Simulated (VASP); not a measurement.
# Mg33S31 (a cell with a defect) in VASP: a series of runs, part 3 of 3

VASP 6.6.1. The steps go on from the part before.

**4. Relaxation of the atoms, PBEsol**

INCAR reads:

```
PREC     = Accurate       # precision mode
ENCUT    = 450            # plane-wave cutoff, eV
EDIFF    = 1E-7           # SCF threshold, eV
ISMEAR   = -1             # smearing method
SIGMA    = 0.05           # smearing width, eV
LREAL    = Auto         
LASPH    = T              # aspherical terms in the spheres
NELM     = 120            # most SCF steps
ALGO     = Normal         # electronic algorithm
ISIF     = 2              # what is computed and relaxed
LWAVE    = F              # write WAVECAR
LCHARG   = F              # write CHGCAR
GGA      = PS             # functional
IBRION   = 2              # ionic algorithm
NSW      = 100            # ionic steps
EDIFFG   = -0.03          # ionic threshold
ISYM     = -1           
GGA_COMPAT= F            
NELMIN   = 4            
KPAR     = 1
```

KPOINTS reads:

```
explicit points
1
Reciprocal
  0.25000000   0.25000000   0.25000000 1
```

POSCAR reads:

```
Mg33S31
1.0
   10.3639610000      0.0000000000      0.0000000000
    0.0000000000     10.3639610000      0.0000000000
    0.0000000000      0.0000000000     10.3639610000
S Mg
31 33
Direct
    0.2471920000      0.0005480000      0.9978400000
    0.2490270000      0.9982380000      0.5001330000
    0.2527830000      0.4985260000      0.0020790000
    0.7458110000      0.9969570000      0.0003220000
    0.7482060000      0.9993020000      0.4987550000
    0.7513560000      0.4994890000      0.9994690000
    0.7483030000      0.5006540000      0.4994120000
    0.9958020000      0.2506730000      0.0005660000
    0.9968880000      0.2487070000      0.5017510000
    0.0025610000      0.7479110000      0.9998180000
    0.0023970000      0.7483920000      0.4997290000
    0.5009520000      0.2455070000      0.9997250000
    0.4984630000      0.2495490000      0.5009790000
    0.5003540000      0.7482210000      0.0020240000
    0.4993420000      0.7509680000      0.5012010000
    0.9995130000      0.9990860000      0.2524380000
    0.9984590000      0.9983720000      0.7502960000
    0.9993540000      0.5018770000      0.2497090000
    0.0010830000      0.4997660000      0.7510770000
    0.5002350000      0.9988450000      0.2489460000
    0.4977170000      0.0013590000      0.7472500000
    0.5027030000      0.4995510000      0.2497520000
    0.4972970000      0.4972990000      0.7500240000
    0.2483860000      0.2516430000      0.2516370000
    0.2512120000      0.2491080000      0.7510340000
    0.2472980000      0.7527110000      0.2503790000
    0.2523020000      0.7487040000      0.7472340000
    0.7458360000      0.2465290000      0.2483760000
    0.7480010000      0.2541730000      0.7478660000
    0.7520150000      0.7473010000      0.2519190000
    0.7477030000      0.7520230000      0.7535660000
    0.2509510000      0.4996590000      0.4950290000
    0.9964720000      0.0033960000      0.9999430000
    0.0013050000      0.0018940000      0.4984350000
    0.0012860000      0.5013100000      0.9974210000
    0.9967070000      0.5014260000      0.4992630000
    0.4999690000      0.9991230000      0.0035340000
    0.5007520000      0.9990890000      0.4999030000
    0.5002360000      0.5014650000      0.0029720000
    0.5039070000      0.4978710000      0.5033310000
    0.2514000000      0.2484500000      0.0025110000
    0.2504850000      0.2510400000      0.4984990000
    0.2503310000      0.7515700000      0.0018930000
    0.2482680000      0.7490110000      0.4998850000
    0.7551050000      0.2442310000      0.0031460000
    0.7499700000      0.2535590000      0.5019500000
    0.7475030000      0.7493700000      0.0013270000
    0.7475490000      0.7483380000      0.5014800000
    0.2497430000      0.9969870000      0.2524520000
    0.2513190000      0.9996460000      0.7508180000
    0.2482240000      0.5002520000      0.2520090000
    0.2494660000      0.5009880000      0.7508030000
    0.7541880000      0.0007970000      0.2498850000
    0.7498040000      0.0012230000      0.7499980000
    0.7482800000      0.5024930000      0.2477850000
    0.7486800000      0.4992890000      0.7517180000
    0.0019460000      0.2485610000      0.2518360000
    0.0036190000      0.2502500000      0.7494100000
    0.9994450000      0.7473870000      0.2480240000
    0.0002640000      0.7458650000      0.7458980000
    0.4992750000      0.2477200000      0.2508230000
    0.5008770000      0.2501570000      0.7495900000
    0.4995790000      0.7523390000      0.2480170000
    0.5023770000      0.7503540000      0.7496190000
```

Potentials or basis: VASP PAW PBE potentials, release 64 (S, Mg).

Launch:

```sh
$ cat potpaw_PBE.64/S/POTCAR potpaw_PBE.64/Mg/POTCAR > POTCAR
$ mpirun -np 4 vasp_std > vasp.out
```

OUTCAR:

```text
PREC = Accurate
   ENCUT = 450
   EDIFF = 1E-7
   ISMEAR = -1
   LREAL = Auto
   LASPH = T
   NELM = 120
   ISIF = 2
   GGA = PS
   IBRION = 2
   NSW = 100
   EDIFFG = -0.03
   ISYM = -1
   NELMIN = 4

 ion  position               nearest neighbor table
   1  0.247  0.001  0.998-  50 2.56  41 2.57  43 2.58  33 2.60  37 2.62  49 2.64
   2  0.249  0.998  0.500-  49 2.57  34 2.57  44 2.58  50 2.60  38 2.61  42 2.62
   3  0.253  0.499  0.002-  39 2.56  51 2.59  41 2.59  52 2.60  35 2.61  43 2.62
   4  0.746  0.997  0.000-  37 2.55  45 2.56  47 2.57  53 2.59  54 2.60  33 2.60
   5  0.748  0.999  0.499-  38 2.56  53 2.58  48 2.60  54 2.60  34 2.62  46 2.64
   6  0.751  0.499  0.999-  56 2.57  55 2.57  47 2.59  35 2.59  39 2.60  45 2.65
[... 45 lines left out ...]
                            61 3.64  58 3.65  34 3.65
  43  0.250  0.752  0.002-  10 2.57  26 2.58   1 2.58  14 2.59   3 2.62  27 2.64  63 3.63  49 3.63
                            59 3.64  37 3.64
  44  0.248  0.749  0.500-  11 2.55  27 2.56   2 2.58  32 2.58  26 2.59  15 2.60  60 3.62  49 3.63
                            51 3.64  52 3.66
  45  0.755  0.244  0.003-   8 2.50  28 2.54   4 2.56  12 2.63   6 2.65  29 2.65  33 3.53  53 3.59
                            57 3.63  54 3.64
  46  0.750  0.254  0.502-  29 2.55   9 2.56   7 2.56  13 2.61  28 2.63   5 2.64  40 3.59  36 3.62
                            56 3.63  62 3.64
  47  0.748  0.749  0.001-  14 2.56   4 2.57  31 2.57   6 2.59  30 2.60  10 2.64  55 3.62  63 3.62
                            39 3.63  64 3.64  37 3.64  59 3.65
  48  0.748  0.748  0.501-   7 2.57  15 2.57  30 2.59   5 2.60  31 2.61  11 2.64  64 3.62  40 3.62
                            36 3.64  60 3.64  38 3.65
  49  0.250  0.997  0.252-  26 2.53   2 2.57  16 2.59  20 2.60   1 2.64  24 2.64  34 3.62  63 3.62
[... 557 lines left out ...]
------------------------ aborting loop because EDIFF is reached ----------------------------------------
[... 191 lines left out ...]
--------------------------------------- Ionic step       17  -------------------------------------------

 number of electron     251.9999984 magnetization

 Free energy of the ion-electron system (eV)
  ---------------------------------------------------
  ext. energy  EPLUGINS =         0.00000000
  ---------------------------------------------------
  free energy    TOTEN  =      -280.50217677 eV

  energy without entropy =     -280.50171567  energy(sigma->0) =     -280.50194622

 E-fermi :   6.4434     XC(G=0):  -9.8755

 val. band max:        6.0259496280   @ k =   0.2500   0.2500   0.2500
 cond. band min:       6.8951073799   @ k =   0.2500   0.2500   0.2500
 fundamental gap:      0.8691577520
 Fermi energy:         6.4433852110

 k-point     1 :       0.2500    0.2500    0.2500
  band No.  band energies     occupation
      1      -8.8767      2.00000
      2      -8.5278      2.00000
      3      -8.5273      2.00000
      4      -8.4497      2.00000
      5      -8.2112      2.00000
      6      -8.2107      2.00000
[... 130 lines left out ...]
    137       8.3486      0.00000
    138       8.3665      0.00000
 [bands above 138 left out]

------------------------ aborting loop because EDIFF is reached ----------------------------------------

  FORCE on cell =-STRESS in cart. coord.  units (eV):
  Direction    XX          YY          ZZ          XY          YZ          ZX
  --------------------------------------------------------------------------------------
  -------------------------------------------------------------------------------------
  Total        6.6970675      6.6956057      6.7129090      4.0416018      4.0261551      4.0509511
  in kB        9.6386885      9.6365848      9.6614882      5.8168356      5.7946041      5.8302916
  external PRESSURE =       9.6455872 kB  Pullay stress =       0.0000000 kB
[... 79 lines left out ...]
  FREE ENERGIE OF THE ION-ELECTRON SYSTEM (eV)
  ---------------------------------------------------
  free  energy   TOTEN  =      -280.5021767723 eV

  energy  without entropy=     -280.5017156738  energy(sigma->0) =     -280.50194622

 reached required accuracy - stopping structural energy minimisation
```

It took 18 min on 4 MPI ranks of Intel Xeon 6975P-C (Granite Rapids), shared host; peak memory 0.35 GiB.

Results:

- Free energy: -280.5022 eV
- Energy gained by relaxing: 21.3 meV/atom
- Ionic steps: 17
- Pressure after relaxing: 1.0 GPa
- Largest force after relaxing: 0.026 eV/Å
- Band gap on the k mesh: 0.87 eV

Forces on the atoms (eV/Å):
```
S    0.004 -0.005 -0.001
S    0.002  0.002 -0.002
S   -0.009  0.003  0.017
S   -0.003  0.002  0.003
S   -0.005  0.003  0.000
S   -0.001 -0.001  0.006
S    0.003  0.000  0.005
S   -0.001 -0.004 -0.005
S    0.007  0.007  0.005
S    0.006 -0.015  0.009
S    0.002  0.001  0.002
S   -0.013  0.013 -0.007
S   -0.004  0.000  0.002
S    0.011  0.002  0.006
S   -0.007 -0.007 -0.002
S   -0.014 -0.008 -0.010
S    0.009  0.009 -0.013
S    0.009  0.000  0.003
S    0.000 -0.001 -0.001
S   -0.009  0.000  0.006
S    0.004  0.006  0.009
S   -0.005 -0.004  0.000
S   -0.008 -0.002 -0.008
S    0.001  0.012 -0.001
S   -0.006  0.005 -0.002
S    0.005 -0.001  0.000
S   -0.009 -0.003 -0.010
S   -0.001 -0.005 -0.010
S   -0.005  0.003 -0.007
S    0.002 -0.011  0.005
S    0.011 -0.001  0.006
Mg  -0.004 -0.004  0.009
Mg   0.002 -0.011  0.001
Mg  -0.002 -0.004 -0.010
Mg  -0.008 -0.011 -0.003
Mg  -0.009  0.001  0.002
Mg   0.010  0.002  0.002
Mg   0.001  0.005  0.004
Mg   0.005  0.005 -0.005
Mg   0.015  0.002  0.001
Mg  -0.006  0.004 -0.004
Mg   0.001 -0.005  0.007
Mg   0.005 -0.003  0.004
Mg  -0.003  0.009  0.001
Mg  -0.006  0.008 -0.010
Mg   0.002 -0.006 -0.003
Mg   0.006  0.005  0.006
Mg   0.005  0.007 -0.002
Mg   0.000 -0.002 -0.005
Mg   0.004  0.005  0.006
Mg  -0.001 -0.008 -0.025
Mg  -0.001 -0.003 -0.004
Mg  -0.015 -0.010 -0.008
Mg   0.008  0.004  0.013
Mg   0.000 -0.009  0.009
Mg   0.010  0.006 -0.003
Mg  -0.003 -0.008 -0.010
Mg  -0.004  0.002 -0.002
Mg   0.002  0.006  0.003
Mg   0.006  0.007  0.001
Mg   0.001  0.002  0.008
Mg   0.006  0.010 -0.002
Mg  -0.001 -0.006  0.009
Mg   0.000  0.002  0.006
```

Step by step:
```tsv
step	energy change (eV)	largest force (eV/Å)	pressure (GPa)
1	0.0000	1.7297	1.11
2	-0.5839	0.9071	1.05
3	-0.9218	0.4673	1.13
4	-0.9225	0.4164	1.12
5	-1.0202	0.2649	1.12
6	-1.0657	0.5223	1.15
7	-1.1405	0.2050	1.13
8	-1.1753	0.3917	1.13
9	-1.2476	0.2365	1.08
10	-1.2913	0.2324	1.03
11	-1.3249	0.1340	1.00
12	-1.3353	0.1087	0.97
13	-1.3488	0.0592	0.97
14	-1.3502	0.1061	0.97
15	-1.3579	0.0499	0.97
16	-1.3582	0.0739	0.97
17	-1.3625	0.0260	0.96
```

Caveat: the PAW data sets were made with another functional, which shifts forces and pressure a little.
